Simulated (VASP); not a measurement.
# KI (P4/mmm) in VASP: notebook

The runs below take KI through single point, with PBEsol.

Everything below comes from runs of VASP 6.6.1. Logs are shortened: lines on timing, memory, paths and dates and some standing lists are left out, and cuts for length are marked.

## 1. The cell of the first run

The structure is tetragonal, space group P4/mmm (No. 123). Conventional cell: a = 4.463 Å, b = 4.463 Å, c = 4.120 Å, α = 90.00°, β = 90.00°, γ = 90.00°. K (site symmetry 4/mmm) has 8 I at 3.77 Å and 6 K at 4.12 to 4.46 Å within 4.9 Å. I (site symmetry 4/mmm) has 8 K at 3.77 Å and 6 I at 4.12 to 4.46 Å within 4.9 Å.

## 2. Single point, PBEsol (strain +0.040 along x and y, -0.040 along z)

INCAR

```
SYSTEM = KI
PREC = Accurate ; ENCUT = 520
EDIFF = 1E-6 ; ISMEAR = 0
SIGMA = 0.05 ; LREAL = .FALSE.
LASPH = .TRUE. ; NELM = 80
ALGO = Normal ; ISIF = 2
LWAVE = .FALSE. ; LCHARG = .FALSE.
GGA = PS ; NBANDS = 15
```

KPOINTS

```
regular mesh
0
G
  6 6 6
  0 0 0
```

POSCAR

```
KI
1.0
    4.4628445264      0.0000000000      0.0000000000
    0.0000000000      4.4628445264      0.0000000000
    0.0000000000      0.0000000000      4.1195487936
K I
1 1
Direct
    0.0000000000      0.0000000000      0.0000000000
    0.5000000000      0.5000000000      0.5000000000
```

Potentials or basis: VASP PAW PBE potentials, release 64 (K_sv, I).

On the command line:

```bash
$ cat potpaw_PBE.64/K_sv/POTCAR potpaw_PBE.64/I/POTCAR > POTCAR
$ mpirun -np 1 vasp_std > vasp.out
```

OUTCAR:

```text
SYSTEM = KI
   PREC = Accurate
   ENCUT = 520
   EDIFF = 1E-6
   ISMEAR = 0
   LREAL = .FALSE.
   LASPH = .TRUE.
   NELM = 80
   ISIF = 2
   GGA = PS

 ion  position               nearest neighbor table
   1  0.000  0.000  0.000-
   2  0.500  0.500  0.500-

  LATTYP: Found a simple tetragonal cell.
 ALAT       =     4.4628445264
 C/A-ratio  =     0.9230769231

  Lattice vectors:

 A1 = (   4.4628445264,   0.0000000000,   0.0000000000)
 A2 = (   0.0000000000,   4.4628445264,   0.0000000000)
 A3 = (   0.0000000000,   0.0000000000,   4.1195487936)

Analysis of symmetry for initial positions (statically):
=====================================================================
 Subroutine PRICEL returns:
 Original cell was already a primitive cell.

 Routine SETGRP: Setting up the symmetry group for a
 simple tetragonal supercell.

 Subroutine GETGRP returns: Found 16 space group operations
 (whereof 16 operations were pure point group operations)
 out of a pool of 16 trial point group operations.

The static configuration has the point symmetry D_4h.

Analysis of symmetry for dynamics (positions and initial velocities):
=====================================================================
 Subroutine PRICEL returns:
 Original cell was already a primitive cell.

 Routine SETGRP: Setting up the symmetry group for a
 simple tetragonal supercell.

 Subroutine GETGRP returns: Found 16 space group operations
 (whereof 16 operations were pure point group operations)
 out of a pool of 16 trial point group operations.

The dynamic configuration has the point symmetry D_4h.

 Subroutine INISYM returns: Found 16 space group operations
 (whereof 16 operations are pure point group operations),
 and found     1 'primitive' translations

----------------------------------------------------------------------------------------

                                     Primitive cell

  volume of cell :      82.0490

  direct lattice vectors                    reciprocal lattice vectors
     4.462844526  0.000000000  0.000000000     0.224072336  0.000000000  0.000000000
     0.000000000  4.462844526  0.000000000     0.000000000  0.224072336  0.000000000
     0.000000000  0.000000000  4.119548794     0.000000000  0.000000000  0.242745031

  length of vectors
     4.462844526  4.462844526  4.119548794     0.224072336  0.224072336  0.242745031

  position of ions in fractional coordinates (direct lattice)
     0.000000000  0.000000000  0.000000000
     0.500000000  0.500000000  0.500000000

  ion indices of the primitive-cell ions
   primitive index   ion index
                 1           1
                 2           2

[... 87 lines left out ...]
   EFERMI_NEDOS =   21; number of points for ismear=-14 and -15
   IALGO  =     38    algorithm
   IMIX   =      4    mixing-type and parameters
     AMIX     =   0.40;   BMIX     =  1.00
     AMIX_MAG =   1.60;   BMIX_MAG =  1.00
  volume/ion in A,a.u.               =      41.02       276.85
  Fermi-wavevector in a.u.,A,eV,Ry     =   0.949344  1.794001 12.262315  0.901255
  Thomas-Fermi vector in A             =   2.077618
   LORBIT       =      0    0 simple, 1 ext, 2 COOP (PROOUT), +10 PAW based schemes
   GGA     = PS    functional components
   LHFCALC =     F    Hartree Fock is set to
   AEXX    =    0.0000 exact exchange contribution
   IVDW    =     0    specifies the selected vdW correction
   LEPSILON=     F    determine dielectric tensor
   LRPA    =     F    only Hartree local field effects (RPA)
 non-spin polarized calculation
 Gauss-broadening in eV      SIGMA  =   0.05
  energy-cutoff  :      520.00
  volume of cell :       82.05
 maximum number of plane-waves:      2240
 NGX is ok and might be reduce to    36

 number of electron      15.9999998 magnetization

 Free energy of the ion-electron system (eV)
  ---------------------------------------------------
  ext. energy  EPLUGINS =         0.00000000
  ---------------------------------------------------
  free energy    TOTEN  =        -5.67757307 eV

  energy without entropy =       -5.67757307  energy(sigma->0) =       -5.67757307

 E-fermi :   1.1314     XC(G=0):  -7.7158

 val. band max:        0.8638458731   @ k =   0.5000   0.5000   0.0000
 cond. band min:       3.5904198317   @ k =   0.0000   0.0000   0.0000
 fundamental gap:      2.7265739586
 Fermi energy:         1.1314171208

 k-point     1 :       0.0000    0.0000    0.0000
  band No.  band energies     occupation
      1     -28.7018      2.00000
      2     -12.2142      2.00000
      3     -12.2142      2.00000
      4     -12.2135      2.00000
      5     -10.5500      2.00000
      6       0.0413      2.00000
      7       0.0413      2.00000
      8       0.5955      2.00000
      9       3.5904      0.00000
     10       5.1199      0.00000
     11       5.5293      0.00000
     12       8.5312      0.00000
     13       9.0890      0.00000
     14       9.0890      0.00000
[... 401 lines left out ...]
      2     -12.3078      2.00000
      3     -12.2835      2.00000
      4     -12.1952      2.00000
      5     -10.2165      2.00000
      6      -1.1464      2.00000
      7      -0.8351      2.00000
      8       0.3475      2.00000
      9       5.0117      0.00000
     10       5.9925      0.00000
     11       7.2771      0.00000
     12       7.5911      0.00000
     13       8.0402      0.00000
     14       9.1495      0.00000
     15       9.7374      0.00000

 [... further k-points ...]

------------------------ aborting loop because EDIFF is reached ----------------------------------------

  FORCE on cell =-STRESS in cart. coord.  units (eV):
  Direction    XX          YY          ZZ          XY          YZ          ZX
  --------------------------------------------------------------------------------------
  -------------------------------------------------------------------------------------
  Total       -0.8522090     -0.8522090      0.3129100      0.0000000      0.0000000      0.0000000
  in kB      -16.6411575    -16.6411575      6.1102196      0.0000000      0.0000000      0.0000000
  external PRESSURE =      -9.0573651 kB  Pullay stress =       0.0000000 kB

 VOLUME and BASIS-vectors are now :
 -----------------------------------------------------------------------------
  energy-cutoff  :      520.00
  volume of cell :       82.05
      direct lattice vectors                 reciprocal lattice vectors
     4.462844526  0.000000000  0.000000000     0.224072336  0.000000000  0.000000000
     0.000000000  4.462844526  0.000000000     0.000000000  0.224072336  0.000000000
     0.000000000  0.000000000  4.119548794     0.000000000  0.000000000  0.242745031

 POSITION                                       TOTAL-FORCE (eV/Angst)
 -----------------------------------------------------------------------------------
      0.00000      0.00000      0.00000         0.000000      0.000000      0.000000
      2.23142      2.23142      2.05977         0.000000      0.000000      0.000000
 -----------------------------------------------------------------------------------
    total drift:                                0.000000      0.000000      0.000000

  FREE ENERGIE OF THE ION-ELECTRON SYSTEM (eV)
  ---------------------------------------------------
  free  energy   TOTEN  =        -5.6775730652 eV

  energy  without entropy=       -5.6775730652  energy(sigma->0) =       -5.67757307
```

OSZICAR:

```text
N       E                     dE             d eps       ncg     rms          rms(c)
DAV:   1     0.891434302713E+02    0.89143E+02   -0.65124E+03  1200   0.913E+02
DAV:   2    -0.457794922929E+00   -0.89601E+02   -0.83767E+02  1530   0.217E+02
DAV:   3    -0.556494529479E+01   -0.51072E+01   -0.50856E+01  1711   0.447E+01
DAV:   4    -0.579866412579E+01   -0.23372E+00   -0.23367E+00  1804   0.860E+00
DAV:   5    -0.580047606447E+01   -0.18119E-02   -0.18119E-02  1745   0.798E-01    0.241E+00
DAV:   6    -0.569985164986E+01    0.10062E+00   -0.68106E-02  1522   0.193E+00    0.176E+00
DAV:   7    -0.567565163801E+01    0.24200E-01   -0.84571E-02  1557   0.172E+00    0.766E-01
DAV:   8    -0.567741415833E+01   -0.17625E-02   -0.12751E-02  1474   0.792E-01    0.176E-01
DAV:   9    -0.567752353827E+01   -0.10938E-03   -0.65289E-04  1700   0.163E-01    0.706E-02
DAV:  10    -0.567756489689E+01   -0.41359E-04   -0.12915E-04  1473   0.777E-02    0.152E-02
DAV:  11    -0.567757354567E+01   -0.86488E-05   -0.16621E-05  1545   0.256E-02    0.166E-02
DAV:  12    -0.567757306521E+01    0.48046E-06   -0.12205E-06  1364   0.825E-03
   1 F= -.56775731E+01 E0= -.56775731E+01  d E =-.477231E-16
```

stdout:

```text
POSCAR found type information on POSCAR K I
 POSCAR found :  2 types and       2 ions
 scaLAPACK will be used
 -----------------------------------------------------------------------------
|                                                                             |
|                                                                             |
|     You enforced a specific xc type in the INCAR file but a different       |
|     I HOPE YOU KNOW WHAT YOU ARE DOING!                                     |
|                                                                             |
 -----------------------------------------------------------------------------

 LDA part: xc-table for (Slater+PW92), standard interpolation
 POSCAR, INCAR and KPOINTS ok, starting setup
 FFT: planning ... GRIDC
 FFT: planning ... GRID_SOFT
 FFT: planning ... GRID
 WAVECAR not read
 entering main loop
```

Run time: 42 s. Hardware: 1 thread of Intel Xeon Platinum 8259CL at 2.50GHz (Skylake/Cascade Lake), shared host; peak memory 0.22 GiB.

What came out:

| Quantity | Value |
| --- | --- |
| Free energy | -5.6776 eV |
| Pressure | -0.9 GPa |
| Band gap on the k mesh | 2.73 eV (least direct gap 2.99 eV) |

Stress tensor (GPa, compression positive):
```
-1.66  0.00  0.00
 0.00 -1.66  0.00
 0.00  0.00  0.61
```

Caveat: the cell differs from its parent crystal (strain +0.040 along x and y, -0.040 along z); the PAW data sets were made with another functional, which shifts forces and pressure a little; spin-orbit coupling is left out, which moves the levels of the heavy elements.

## 3. Single point, PBEsol (strain +0.000 along x and y, +0.080 along z)

INCAR

```
PREC = Accurate ; ENCUT = 520
EDIFF = 1E-6 ; ISMEAR = 0
SIGMA = 0.05 ; LREAL = False
LASPH = True ; NELM = 80
ALGO = Normal ; ISIF = 2
LWAVE = False ; LCHARG = False
GGA = PS ; NBANDS = 15
```

KPOINTS

```
regular mesh
0
Gamma
  6 6 6
```

POSCAR

```
KI
1.0
    4.2911966600      0.0000000000      0.0000000000
    0.0000000000      4.2911966600      0.0000000000
    0.0000000000      0.0000000000      4.6344923928
K I
1 1
Direct
    0.0000000000      0.0000000000      0.0000000000
    0.5000000000      0.5000000000      0.5000000000
```

Potentials or basis: VASP PAW PBE potentials, release 64 (K_sv, I).

On the command line:

```bash
$ cat potpaw_PBE.64/K_sv/POTCAR potpaw_PBE.64/I/POTCAR > POTCAR
$ mpirun -np 1 vasp_std > vasp.out
```

It took 38 s on 1 thread of Intel Xeon Platinum 8259CL at 2.50GHz (Skylake/Cascade Lake), shared host; peak memory 0.21 GiB.

It converged, with:

| Quantity | Value |
| --- | --- |
| Free energy | -5.6586 eV |
| Pressure | -1.3 GPa |
| Band gap on the k mesh | 2.81 eV (least direct gap 3.11 eV) |

Stress tensor (GPa, compression positive):
```
-0.63  0.00  0.00
 0.00 -0.63  0.00
 0.00  0.00 -2.55
```

Levels at points of the mesh, in eV from the valence-band top:
| k point | band 5 | band 6 | band 7 | band 8 | band 9 | band 10 | band 11 | band 12 |
| --- | --- | --- | --- | --- | --- | --- | --- | --- |
| (0.00, 0.00, 0.00) | -11.15 | -0.76 | -0.30 | -0.30 | 2.81 | 4.57 | 4.82 | 8.01 |
| (0.50, 0.00, 0.00) | -10.90 | -2.22 | -0.65 | -0.18 | 4.93 | 5.89 | 6.66 | 6.91 |
| (0.50, 0.50, 0.00) | -10.81 | -1.67 | -1.67 | -0.35 | 3.87 | 5.11 | 6.24 | 6.24 |
| (0.00, 0.00, 0.50) | -10.97 | -2.19 | -0.27 | -0.27 | 5.08 | 5.94 | 6.19 | 6.92 |
| (0.50, 0.00, 0.50) | -10.89 | -1.79 | -1.60 | 0.00 | 3.66 | 5.59 | 6.77 | 6.90 |
| (0.50, 0.50, 0.50) | -10.72 | -1.65 | -1.65 | -1.49 | 5.28 | 5.37 | 5.37 | 8.01 |

Caveat: the cell differs from its parent crystal (strain +0.000 along x and y, +0.080 along z); the PAW data sets were made with another functional, which shifts forces and pressure a little; spin-orbit coupling is left out, which moves the levels of the heavy elements. A k mesh can miss the band edges.
